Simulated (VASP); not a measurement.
# Rb (R-3m) in VASP: single point with PBEsol

Aim: the single point of Rb with PBEsol.

Program: VASP 6.6.1. These are calculated values, not measurements. Logs are shortened: lines on timing, memory, paths and dates and some standing lists are left out, and cuts for length are marked.

## Step 1: The cell of the first run

Symmetry: R-3m, No. 166, trigonal system. The conventional cell has a = 6.375 Å, b = 6.375 Å, c = 7.866 Å, α = 90.00°, β = 90.00°, γ = 120.00°.

This isn't the form of Rb at room conditions, which is bcc.

## Step 2: Single point, PBEsol

The input, INCAR:

```
SYSTEM = Rb
ALGO     = Normal         ! electronic algorithm
EDIFF    = 1E-6           ! SCF threshold, eV
ENCUT    = 500            ! plane-wave cutoff, eV
GGA      = PS             ! functional
GGA_COMPAT= .FALSE.      
ISIF     = 2              ! what is computed and relaxed
ISMEAR   = -1             ! smearing method
LASPH    = .TRUE.         ! aspherical terms in the spheres
LCHARG   = .FALSE.        ! write CHGCAR
LREAL    = .FALSE.        ! projectors in reciprocal space
LWAVE    = .FALSE.        ! write WAVECAR
NBANDS   = 10             ! bands
NELM     = 120            ! most SCF steps
PREC     = Accurate       ! precision mode
SIGMA    = 0.1            ! smearing width, eV
```

The input, KPOINTS:

```
k-points
0
G
  4 4 4
  0 0 0
```

The input, POSCAR:

```
Rb
1.0
    3.1877289300      1.8404361500      2.6221107200
   -3.1877289300      1.8404361500      2.6221107200
    0.0000000000     -3.6808723100      2.6221107200
Rb
1
Direct
    0.5156429500      0.5156429500      0.5156429500
```

Potentials or basis: VASP PAW PBE potentials, release 64 (Rb_sv).

On the command line:

```sh
$ cat potpaw_PBE.64/Rb_sv/POTCAR > POTCAR
$ mpirun -np 1 vasp_std > vasp.out
```

OUTCAR:

```text
SYSTEM = Rb
   EDIFF = 1E-6
   ENCUT = 500
   GGA = PS
   ISIF = 2
   ISMEAR = -1
   LASPH = .TRUE.
   LREAL = .FALSE.
   NELM = 120
   PREC = Accurate

 ion  position               nearest neighbor table
   1  0.516  0.516  0.516-

  LATTYP: Found a trigonal (rhomboedric) cell.
 ALAT       =     4.5193235756
 COS(alpha) =     0.0049477431

  Lattice vectors:

 A1 = (   3.1877289300,   1.8404361500,   2.6221107200)
 A2 = (  -3.1877289300,   1.8404361500,   2.6221107200)
 A3 = (   0.0000000000,  -3.6808723100,   2.6221107200)

Analysis of symmetry for initial positions (statically):
=====================================================================
 Subroutine PRICEL returns:
 Original cell was already a primitive cell.

 Routine SETGRP: Setting up the symmetry group for a
 trigonal (rhombohedral) supercell.

 Subroutine GETGRP returns: Found 12 space group operations
 (whereof  6 operations were pure point group operations)
 out of a pool of 12 trial point group operations.

The static configuration has the point symmetry C_3v.
 The point group associated with its full space group is D_3d.

Analysis of symmetry for dynamics (positions and initial velocities):
=====================================================================
 Subroutine PRICEL returns:
 Original cell was already a primitive cell.

 Routine SETGRP: Setting up the symmetry group for a
 trigonal (rhombohedral) supercell.

 Subroutine GETGRP returns: Found 12 space group operations
 (whereof  6 operations were pure point group operations)
 out of a pool of 12 trial point group operations.

The dynamic configuration has the point symmetry C_3v.
 The point group associated with its full space group is D_3d.

 Subroutine INISYM returns: Found 12 space group operations
 (whereof  6 operations are pure point group operations),
 and found     1 'primitive' translations

----------------------------------------------------------------------------------------

                                     Primitive cell

  volume of cell :      92.3006

  direct lattice vectors                    reciprocal lattice vectors
     3.187728930  1.840436150  2.622110720     0.156851480  0.090558244  0.127124050
    -3.187728930  1.840436150  2.622110720    -0.156851480  0.090558244  0.127124050
     0.000000000 -3.680872310  2.622110720     0.000000000 -0.181116488  0.127124049

  length of vectors
     4.519323576  4.519323576  4.519323577     0.221277442  0.221277442  0.221277442

  position of ions in fractional coordinates (direct lattice)
[... 70 lines left out ...]
   NFREE  =      0    steps in history (QN), initial steepest desc. (CG)
   ISIF   =      2    stress and relaxation
   ISYM   =      2    0-nonsym 1-usesym 2-fastsym
   POTIM  = 0.5000    time-step for ionic-motion
   TEBEG  =    0.0;   TEEND  =   0.0 temperature during run
   PSTRESS=    0.0 pullay stress
   NELECT =       9.0000    total number of electrons
   NUPDOWN=      -1.0000    fix difference up-down
   EMIN   =  10.00;   EMAX   =-10.00  energy-range for DOS
   EFERMI =   0.00;   METHOD = LEGACY
   ISMEAR =    -1;   SIGMA  =   0.10  broadening in eV -4-tet -1-fermi 0-gaus
   EFERMI_NEDOS =   21; number of points for ismear=-14 and -15
   IALGO  =     38    algorithm
   IMIX   =      4    mixing-type and parameters
     AMIX     =   0.40;   BMIX     =  1.00
     AMIX_MAG =   1.60;   BMIX_MAG =  1.00
  volume/ion in A,a.u.               =      92.30       622.88
  Fermi-wavevector in a.u.,A,eV,Ry     =   0.753507  1.423923  7.725026  0.567773
  Thomas-Fermi vector in A             =   1.850963
   LORBIT       =      0    0 simple, 1 ext, 2 COOP (PROOUT), +10 PAW based schemes
   GGA     = PS    functional components
   LHFCALC =     F    Hartree Fock is set to
   AEXX    =    0.0000 exact exchange contribution
   IVDW    =     0    specifies the selected vdW correction
   LEPSILON=     F    determine dielectric tensor
   LRPA    =     F    only Hartree local field effects (RPA)
 non-spin polarized calculation
  energy-cutoff  :      500.00
  volume of cell :       92.30
 maximum number of plane-waves:      2364
 NGX is ok and might be reduce to    36
   NGX = 17   NGY = 17   NGZ = 17

 number of electron       9.0000000 magnetization

 Free energy of the ion-electron system (eV)
  ---------------------------------------------------
  ext. energy  EPLUGINS =         0.00000000
  ---------------------------------------------------
  free energy    TOTEN  =        -0.94774235 eV

  energy without entropy =       -0.92356724  energy(sigma->0) =       -0.93565479

 E-fermi :   0.1408     XC(G=0):  -5.4773

 val. band max:       -0.2292090792   @ k =   0.5000   0.0000   0.0000
 cond. band min:       0.2666614427   @ k =   0.5000   0.0000   0.0000
 fundamental gap:      0.4958705218
 Fermi energy:         0.1408410129

 k-point     1 :       0.0000    0.0000    0.0000
  band No.  band energies     occupation
      1     -29.0754      2.00000
      2     -13.1027      2.00000
      3     -13.1027      2.00000
      4     -13.1024      2.00000
      5      -2.0224      2.00000
      6       2.2592      0.00000
      7       2.2592      0.00000
      8       5.8525      0.00000
      9       5.8738      0.00000
     10       5.8746      0.00000
[... 144 lines left out ...]
 k-point    13 :       0.5000    0.5000    0.5000
  band No.  band energies     occupation
      1     -29.0580      2.00000
      2     -13.2142      2.00000
      3     -13.2122      2.00000
      4     -13.2122      2.00000
      5       1.7231      0.00000
      6       1.7594      0.00000
      7       1.7594      0.00000
      8       3.6502      0.00000
      9       4.2025      0.00000
     10       4.2654      0.00000

------------------------ aborting loop because EDIFF is reached ----------------------------------------

  FORCE on cell =-STRESS in cart. coord.  units (eV):
  Direction    XX          YY          ZZ          XY          YZ          ZX
  --------------------------------------------------------------------------------------
  -------------------------------------------------------------------------------------
  Total        0.0077609      0.0077609      0.0128045      0.0000000     -0.0000000      0.0000000
  in kB        0.1347154      0.1347154      0.2222641      0.0000000     -0.0000000      0.0000000
  external PRESSURE =       0.1638983 kB  Pullay stress =       0.0000000 kB

 VOLUME and BASIS-vectors are now :
 -----------------------------------------------------------------------------
  energy-cutoff  :      500.00
  volume of cell :       92.30
      direct lattice vectors                 reciprocal lattice vectors
     3.187728930  1.840436150  2.622110720     0.156851480  0.090558244  0.127124050
    -3.187728930  1.840436150  2.622110720    -0.156851480  0.090558244  0.127124050
     0.000000000 -3.680872310  2.622110720     0.000000000 -0.181116488  0.127124049

 POSITION                                       TOTAL-FORCE (eV/Angst)
 -----------------------------------------------------------------------------------
      0.00000     -0.00000      4.05622         0.000000      0.000000      0.000000
 -----------------------------------------------------------------------------------
    total drift:                               -0.000000     -0.000000      0.000000

  FREE ENERGIE OF THE ION-ELECTRON SYSTEM (eV)
  ---------------------------------------------------
  free  energy   TOTEN  =        -0.9477423454 eV

  energy  without entropy=       -0.9235672422  energy(sigma->0) =       -0.93565479
```

Wall time 19 s (1 thread of Intel Xeon 8259CL, shared host); peak memory 0.2 GiB.

What came out:

- Free energy: -0.9477 eV
- Pressure: 0.0 GPa
- Band gap on the k mesh: zero (an odd number of electrons rules out a gap without spin polarisation)

Caveat: the PAW data sets were made with another functional, which shifts forces and pressure a little.

The gap in the log of VASP goes by the Fermi energy; the results here count the filled bands.